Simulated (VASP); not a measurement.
# ZnSe7 in VASP: a series of runs

The runs below take ZnSe7 through single point, with PBE.

All numbers are computed with VASP 6.6.1; they aren't measurements. Logs are shortened: lines on timing, memory, paths and dates and some standing lists are left out, and cuts for length are marked.

### Step 1. The cell of the first run

It takes space group Pm-3m (No. 221, cubic). The conventional cell has a = 7.767 Å, b = 7.767 Å, c = 7.767 Å, α = 90.00°, β = 90.00°, γ = 90.00°. Se (site symmetry 4mm) has 2 Se at 2.27 to 2.75 Å within 3.0 Å. Se (site symmetry m-3m) has 6 Se at 2.75 Å within 3.6 Å.

The cell was generated, and may not be a known phase.

### Step 2. Single point, PBE

The input, INCAR:

```
  ALGO = Normal
  EDIFF = 1E-6
  ENCUT = 500
  GGA = PE
  GGA_COMPAT = False
  ISIF = 2
  ISMEAR = 0
  LASPH = True
  LCHARG = False
  LREAL = False
  LWAVE = False
  NBANDS = 37
  NELM = 120
  PREC = Accurate
  SIGMA = 0.2
```

The input, KPOINTS:

```
k-points
0
Gamma
  3 3 3
```

The input, POSCAR:

```
ZnSe7
1.0
    7.7665742317      0.0000000000      0.0000000000
    0.0000000000      7.7665742317      0.0000000000
    0.0000000000      0.0000000000      7.7665742317
Zn Se
1 7
Direct
    0.0000000000      0.0000000000      0.0000000000
    0.8539849533      0.5000000000      0.5000000000
    0.1460150467      0.5000000000      0.5000000000
    0.5000000000      0.8539849533      0.5000000000
    0.5000000000      0.1460150467      0.5000000000
    0.5000000000      0.5000000000      0.8539849533
    0.5000000000      0.5000000000      0.1460150467
    0.5000000000      0.5000000000      0.5000000000
```

Potentials or basis: VASP PAW PBE potentials, release 64 (Zn, Se).

The run is started by

```console
$ cat potpaw_PBE.64/Zn/POTCAR potpaw_PBE.64/Se/POTCAR > POTCAR
$ mpirun -np 1 vasp_std > vasp.out
```

OUTCAR:

```text
EDIFF = 1E-6
   ENCUT = 500
   GGA = PE
   ISIF = 2
   ISMEAR = 0
   LASPH = True
   LREAL = False
   NELM = 120
   PREC = Accurate

 ion  position               nearest neighbor table
   1  0.000  0.000  0.000-
   2  0.854  0.500  0.500-   3 2.27   8 2.75
   3  0.146  0.500  0.500-   2 2.27   8 2.75
   4  0.500  0.854  0.500-   5 2.27   8 2.75
   5  0.500  0.146  0.500-   4 2.27   8 2.75
   6  0.500  0.500  0.854-   7 2.27   8 2.75
   7  0.500  0.500  0.146-   6 2.27   8 2.75
   8  0.500  0.500  0.500-   2 2.75   3 2.75   4 2.75   5 2.75   6 2.75   7 2.75

  LATTYP: Found a simple cubic cell.
 ALAT       =     7.7665742317

  Lattice vectors:

 A1 = (   7.7665742317,   0.0000000000,   0.0000000000)
 A2 = (   0.0000000000,   7.7665742317,   0.0000000000)
 A3 = (   0.0000000000,   0.0000000000,   7.7665742317)

Analysis of symmetry for initial positions (statically):
=====================================================================
 Subroutine PRICEL returns:
 Original cell was already a primitive cell.

 Routine SETGRP: Setting up the symmetry group for a
 simple cubic supercell.

 Subroutine GETGRP returns: Found 48 space group operations
 (whereof 48 operations were pure point group operations)
 out of a pool of 48 trial point group operations.

The static configuration has the point symmetry O_h .

Analysis of symmetry for dynamics (positions and initial velocities):
=====================================================================
 Subroutine PRICEL returns:
 Original cell was already a primitive cell.

 Routine SETGRP: Setting up the symmetry group for a
 simple cubic supercell.

 Subroutine GETGRP returns: Found 48 space group operations
 (whereof 48 operations were pure point group operations)
 out of a pool of 48 trial point group operations.

The dynamic configuration has the point symmetry O_h .

 Subroutine INISYM returns: Found 48 space group operations
 (whereof 48 operations are pure point group operations),
 and found     1 'primitive' translations

----------------------------------------------------------------------------------------

                                     Primitive cell

  volume of cell :     468.4772

  direct lattice vectors                    reciprocal lattice vectors
     7.766574232  0.000000000  0.000000000     0.128756897  0.000000000  0.000000000
     0.000000000  7.766574232  0.000000000     0.000000000  0.128756897  0.000000000
     0.000000000  0.000000000  7.766574232     0.000000000  0.000000000  0.128756897

  length of vectors
     7.766574232  7.766574232  7.766574232     0.128756897  0.128756897  0.128756897

  position of ions in fractional coordinates (direct lattice)
     0.000000000  0.000000000  0.000000000
     0.853984953  0.500000000  0.500000000
     0.146015047  0.500000000  0.500000000
     0.500000000  0.853984953  0.500000000
     0.500000000  0.146015047  0.500000000
     0.500000000  0.500000000  0.853984953
     0.500000000  0.500000000  0.146015047
     0.500000000  0.500000000  0.500000000

  ion indices of the primitive-cell ions
   primitive index   ion index
                 1           1
                 2           2
                 3           3
                 4           4
                 5           5
                 6           6
                 7           7
                 8           8

----------------------------------------------------------------------------------------

 KPOINTS: k-points

Automatic generation of k-mesh.
 Grid dimensions read from file:
 generate k-points for:    3    3    3

 Generating k-lattice:

  Cartesian coordinates                     Fractional coordinates (reciprocal lattice)
     0.042918966  0.000000000  0.000000000     0.333333333  0.000000000  0.000000000
     0.000000000  0.042918966  0.000000000     0.000000000  0.333333333  0.000000000
     0.000000000  0.000000000  0.042918966     0.000000000  0.000000000  0.333333333

  Length of vectors
     0.042918966  0.042918966  0.042918966

  Shift w.r.t. Gamma in fractional coordinates (k-lattice)
     0.000000000  0.000000000  0.000000000

 Subroutine IBZKPT returns following result:
 ===========================================

 Found      4 irreducible k-points:

 Following reciprocal coordinates:
            Coordinates               Weight
  0.000000  0.000000  0.000000      1.000000
  0.333333  0.000000  0.000000      6.000000
  0.333333  0.333333  0.000000     12.000000
  0.333333  0.333333  0.333333      8.000000
   k-points           NKPTS =      4   k-points in BZ     NKDIM =      4   number of bands    NBANDS=     37
   number of dos      NEDOS =    301   number of ions     NIONS =      8
   total plane-waves  NPLWV = 216000
   dimension x,y,z NGX =    60 NGY =   60 NGZ =   60
   dimension x,y,z NGXF=   120 NGYF=  120 NGZF=  120
   ions per type =               1   7
   NGX,Y,Z   is equivalent  to a cutoff of  12.84, 12.84, 12.84 a.u.
   NGXF,Y,Z  is equivalent  to a cutoff of  25.69, 25.69, 25.69 a.u.
 SYSTEM =  unknown system
   PREC   = accura    normal or accurate (medium, high low for compatibility)
   ISTART =      0    job   : 0-new  1-cont  2-samecut
   ICHARG =      2    charge: 1-file 2-atom 10-const
   ISPIN  =      1    spin polarized calculation?
   LNONCOLLINEAR =      F non collinear calculations
   LSORBIT =      F    spin-orbit coupling
   LASPH  =      T    aspherical Exc in radial PAW
   ENCUT  =  500.0 eV  36.75 Ry    6.06 a.u.  14.16 14.16 14.16*2*pi/ulx,y,z
   NELM   =    120;   NELMIN=  2; NELMDL= -5     # of ELM steps
   EDIFF  = 0.1E-05   stopping-criterion for ELM
   LREAL  =      F    real-space projection
   EDIFFG = 0.1E-04   stopping-criterion for IOM
   NSW    =      0    number of steps for IOM
   IBRION =     -1    ionic relax: 0-MD 1-quasi-New 2-CG
   NFREE  =      0    steps in history (QN), initial steepest desc. (CG)
   ISIF   =      2    stress and relaxation
   ISYM   =      2    0-nonsym 1-usesym 2-fastsym
   POTIM  = 0.5000    time-step for ionic-motion
   TEBEG  =    0.0;   TEEND  =   0.0 temperature during run
   PSTRESS=    0.0 pullay stress
   NELECT =      54.0000    total number of electrons
   NUPDOWN=      -1.0000    fix difference up-down
   EMIN   =  10.00;   EMAX   =-10.00  energy-range for DOS
   EFERMI =   0.00;   METHOD = LEGACY
   ISMEAR =     0;   SIGMA  =   0.20  broadening in eV -4-tet -1-fermi 0-gaus
   EFERMI_NEDOS =   21; number of points for ismear=-14 and -15
   IALGO  =     38    algorithm
   IMIX   =      4    mixing-type and parameters
     AMIX     =   0.40;   BMIX     =  1.00
     AMIX_MAG =   1.60;   BMIX_MAG =  1.00
  volume/ion in A,a.u.               =      58.56       395.18
  Fermi-wavevector in a.u.,A,eV,Ry     =   0.796728  1.505597  8.636639  0.634775
  Thomas-Fermi vector in A             =   1.903307
   LORBIT       =      0    0 simple, 1 ext, 2 COOP (PROOUT), +10 PAW based schemes
   GGA     = PE    functional components
   LHFCALC =     F    Hartree Fock is set to
   AEXX    =    0.0000 exact exchange contribution
   IVDW    =     0    specifies the selected vdW correction
   LEPSILON=     F    determine dielectric tensor
   LRPA    =     F    only Hartree local field effects (RPA)
 non-spin polarized calculation
 Gauss-broadening in eV      SIGMA  =   0.20
  energy-cutoff  :      500.00
  volume of cell :      468.48
 maximum number of plane-waves:     11900
 NGX is ok and might be reduce to    60

 number of electron      53.9999969 magnetization

 Free energy of the ion-electron system (eV)
  ---------------------------------------------------
  ext. energy  EPLUGINS =         0.00000000
  ---------------------------------------------------
  free energy    TOTEN  =       -20.05450366 eV

  energy without entropy =      -19.93878128  energy(sigma->0) =      -19.99664247

 E-fermi :  -2.0921     XC(G=0):  -5.4952

 val. band max:       -2.1288614724   @ k =   0.3333   0.0000   0.0000
 cond. band min:      -1.8611682796   @ k =   0.3333   0.3333   0.3333
 fundamental gap:      0.2676931928
 Fermi energy:        -2.0920638985

 k-point     1 :       0.0000    0.0000    0.0000
  band No.  band energies     occupation
      1     -16.8594      2.00000
      2     -16.0828      2.00000
      3     -16.0828      2.00000
      4     -14.6950      2.00000
      5     -13.1644      2.00000
      6     -13.1644      2.00000
      7     -13.1644      2.00000
      8      -6.7493      2.00000
      9      -6.7493      2.00000
     10      -6.7493      2.00000
     11      -6.7493      2.00000
     12      -6.7493      2.00000
     13      -5.7546      2.00000
     14      -5.7546      2.00000
     15      -5.2819      2.00000
     16      -5.2685      2.00000
     17      -5.2685      2.00000
     18      -5.2685      2.00000
     19      -4.4032      2.00000
     20      -4.4032      2.00000
     21      -4.4032      2.00000
     22      -3.8655      2.00000
     23      -3.8655      2.00000
     24      -3.8655      2.00000
     25      -3.0377      2.00000
     26      -3.0377      2.00000
     27      -3.0377      2.00000
     28      -2.6089      1.99974
     29      -1.4200      0.00000
     30      -1.4200      0.00000
     31      -1.4200      0.00000
     32       2.4139      0.00000
     33       2.4924      0.00000
     34       2.4924      0.00000
     35       2.4924      0.00000
     36       3.4103      0.00000
     37       3.4103      0.00000

 k-point     2 :       0.3333    0.0000    0.0000
  band No.  band energies     occupation
      1     -16.7701      2.00000
      2     -16.1445      2.00000
      3     -16.0828      2.00000
      4     -14.9921      2.00000
      5     -13.1642      2.00000
      6     -13.1642      2.00000
      7     -12.6489      2.00000
      8      -7.3528      2.00000
      9      -6.7493      2.00000
     10      -6.7493      2.00000
     11      -6.7493      2.00000
     12      -6.7493      2.00000
     13      -6.7492      2.00000
     14      -5.7545      2.00000
     15      -5.4378      2.00000
     16      -5.1753      2.00000
     17      -5.1753      2.00000
     18      -4.5677      2.00000
     19      -4.5677      2.00000
     20      -4.4955      2.00000
     21      -4.4083      2.00000
     22      -4.0632      2.00000
     23      -4.0632      2.00000
     24      -3.0366      2.00000
     25      -2.5852      1.99951
     26      -2.4641      1.99148
     27      -2.4641      1.99148
     28      -2.1289      1.20529
     29      -1.7039      0.00606
     30      -1.7039      0.00606
     31      -1.4200      0.00000
     32       1.7310      0.00000
     33       2.0548      0.00000
     34       2.4420      0.00000
     35       2.4420      0.00000
     36       3.1259      0.00000
     37       3.8884      0.00000

 k-point     3 :       0.3333    0.3333    0.0000
  band No.  band energies     occupation
      1     -16.6625      2.00000
      2     -16.1519      2.00000
      3     -16.1294      2.00000
      4     -15.2726      2.00000
      5     -13.1640      2.00000
      6     -12.9044      2.00000
      7     -12.4341      2.00000
      8      -7.3646      2.00000
      9      -7.3155      2.00000
     10      -6.7493      2.00000
     11      -6.7493      2.00000
     12      -6.7493      2.00000
     13      -6.7493      2.00000
     14      -6.7492      2.00000
     15      -5.5941      2.00000
     16      -5.0602      2.00000
     17      -4.8694      2.00000
     18      -4.5936      2.00000
     19      -4.4569      2.00000
     20      -4.4503      2.00000
     21      -4.4127      2.00000
     22      -4.1915      2.00000
     23      -2.5891      1.99956
     24      -2.5689      1.99925
     25      -2.5037      1.99640
     26      -2.4310      1.98344
     27      -2.4289      1.98277
     28      -1.8276      0.06148
     29      -1.7223      0.00894
     30      -1.6850      0.00400
     31      -1.6666      0.00262
     32       1.8992      0.00000
     33       1.9071      0.00000
     34       2.1312      0.00000
     35       2.1363      0.00000
     36       2.3410      0.00000
     37       3.7249      0.00000

 k-point     4 :       0.3333    0.3333    0.3333
  band No.  band energies     occupation
      1     -16.5247      2.00000
      2     -16.1518      2.00000
      3     -16.1518      2.00000
      4     -15.5898      2.00000
      5     -12.9043      2.00000
      6     -12.9043      2.00000
      7     -12.2423      2.00000
      8      -7.3541      2.00000
      9      -7.3541      2.00000
     10      -7.2718      2.00000
     11      -6.7493      2.00000
     12      -6.7493      2.00000
     13      -6.7493      2.00000
     14      -6.7492      2.00000
     15      -6.7492      2.00000
     16      -4.8705      2.00000
     17      -4.8639      2.00000
     18      -4.8639      2.00000
     19      -4.2054      2.00000
     20      -4.2054      2.00000
     21      -4.1758      2.00000
     22      -2.7629      2.00000
     23      -2.6716      1.99996
     24      -2.6716      1.99996
     25      -2.5707      1.99929
     26      -2.1548      1.34293
     27      -2.1548      1.34293
     28      -1.8612      0.10254
     29      -1.6868      0.00416
     30      -1.5844      0.00033
     31      -1.5844      0.00033
     32       1.9182      0.00000
     33       1.9182      0.00000
     34       2.0345      0.00000
     35       2.2443      0.00000
     36       2.2516      0.00000
     37       2.2516      0.00000

------------------------ aborting loop because EDIFF is reached ----------------------------------------

  FORCE on cell =-STRESS in cart. coord.  units (eV):
  Direction    XX          YY          ZZ          XY          YZ          ZX
  --------------------------------------------------------------------------------------
  -------------------------------------------------------------------------------------
  Total        0.1460986      0.1460986      0.1460986      0.0000000     -0.0000000      0.0000000
  in kB        0.4996525      0.4996525      0.4996525      0.0000000     -0.0000000      0.0000000
  external PRESSURE =       0.4996525 kB  Pullay stress =       0.0000000 kB

 VOLUME and BASIS-vectors are now :
 -----------------------------------------------------------------------------
  energy-cutoff  :      500.00
  volume of cell :      468.48
      direct lattice vectors                 reciprocal lattice vectors
     7.766574232  0.000000000  0.000000000     0.128756897  0.000000000  0.000000000
     0.000000000  7.766574232  0.000000000     0.000000000  0.128756897  0.000000000
     0.000000000  0.000000000  7.766574232     0.000000000  0.000000000  0.128756897

 POSITION                                       TOTAL-FORCE (eV/Angst)
 -----------------------------------------------------------------------------------
      0.00000      0.00000      0.00000         0.000000      0.000000      0.000000
      6.63254      3.88329      3.88329        -0.028156     -0.000000      0.000000
      1.13404      3.88329      3.88329         0.028156      0.000000     -0.000000
      3.88329      6.63254      3.88329         0.000000     -0.028156     -0.000000
      3.88329      1.13404      3.88329         0.000000      0.028156      0.000000
      3.88329      3.88329      6.63254         0.000000     -0.000000     -0.028156
      3.88329      3.88329      1.13404         0.000000      0.000000      0.028156
      3.88329      3.88329      3.88329         0.000000      0.000000      0.000000
 -----------------------------------------------------------------------------------
    total drift:                                0.000000      0.000000      0.000000

  FREE ENERGIE OF THE ION-ELECTRON SYSTEM (eV)
  ---------------------------------------------------
  free  energy   TOTEN  =       -20.0545036574 eV

  energy  without entropy=      -19.9387812761  energy(sigma->0) =      -19.99664247
```

It took 82 s on 1 thread of Intel Xeon (Emerald Rapids), shared host; peak memory 0.47 GiB.

Results:

| Property | Result |
| --- | --- |
| Free energy | -20.0545 eV |
| Pressure | 0.0 GPa |
| Largest force | 0.028 eV/Å |
| Band gap on the k mesh | zero (bands 27 and 28 overlap by 0.45 eV) |

Forces on the atoms (eV/Å):
```
Zn   0.000  0.000  0.000
Se  -0.028  0.000  0.000
Se   0.028  0.000  0.000
Se   0.000 -0.028  0.000
Se   0.000  0.028  0.000
Se   0.000  0.000 -0.028
Se   0.000  0.000  0.028
Se   0.000  0.000  0.000
```

Caveat: semilocal functionals underestimate gaps, and a narrow one can read as zero.

### Step 3. Single point, PBE

This run uses another cell than the first one, of 21.76 Å³/atom.

The input, INCAR:

```
SYSTEM = ZnSe7
PREC = Accurate
ENCUT = 500
EDIFF = 1E-6
ISMEAR = 0
SIGMA = 0.2
LREAL = .False.
LASPH = .True.
NELM = 120
ALGO = Normal
ISIF = 2
LWAVE = .False.
LCHARG = .False.
GGA = PE
NBANDS = 37
GGA_COMPAT = .False.
```

The input, KPOINTS:

```
regular mesh
0
Gamma
  3 3 3
  0 0 0
```

The input, POSCAR:

```
ZnSe7
1.0
    5.5838375000      0.0000000000      0.0000000000
    0.0000000000      5.5838375000      0.0000000000
    0.0000000000      0.0000000000      5.5838375000
Zn Se
1 7
Direct
    0.0000000000      0.0000000000      0.0000000000
    0.5000000000      0.0000000000      0.0000000000
    0.5000000000      0.0000000000      0.5000000000
    0.5000000000      0.5000000000      0.5000000000
    0.0000000000      0.5000000000      0.5000000000
    0.5000000000      0.5000000000      0.0000000000
    0.0000000000      0.5000000000      0.0000000000
    0.0000000000      0.0000000000      0.5000000000
```

Potentials or basis: VASP PAW PBE potentials, release 64 (Zn, Se).

The run is started by

```console
$ cat potpaw_PBE.64/Zn/POTCAR potpaw_PBE.64/Se/POTCAR > POTCAR
$ mpirun -np 1 vasp_std > vasp.out
```

It took 29 s on 1 thread of Intel Xeon 8481C, shared host; peak memory 0.26 GiB.

Results (log left out):

```yaml
Free_energy: -24.1712 eV
Pressure: 0.8 GPa
Band_gap_on_the_k_mesh: zero (bands 27 and 28 overlap by 1.97 eV)
```

Levels at points of the mesh, in eV from the Fermi level:
```
           k point  band 23  band 24  band 25  band 26  band 27  band 28  band 29  band 30
(0.00, 0.00, 0.00)    -2.48    -2.48    -1.74     1.79     1.79     1.79     3.00     3.00
```

Caveat: the k points lie up to 0.38 Å⁻¹ apart, too coarse for converged energies and pressures of a metal.

[end of part 1 of 2]

The gap in the log of VASP goes by the Fermi energy; the results here count the filled bands.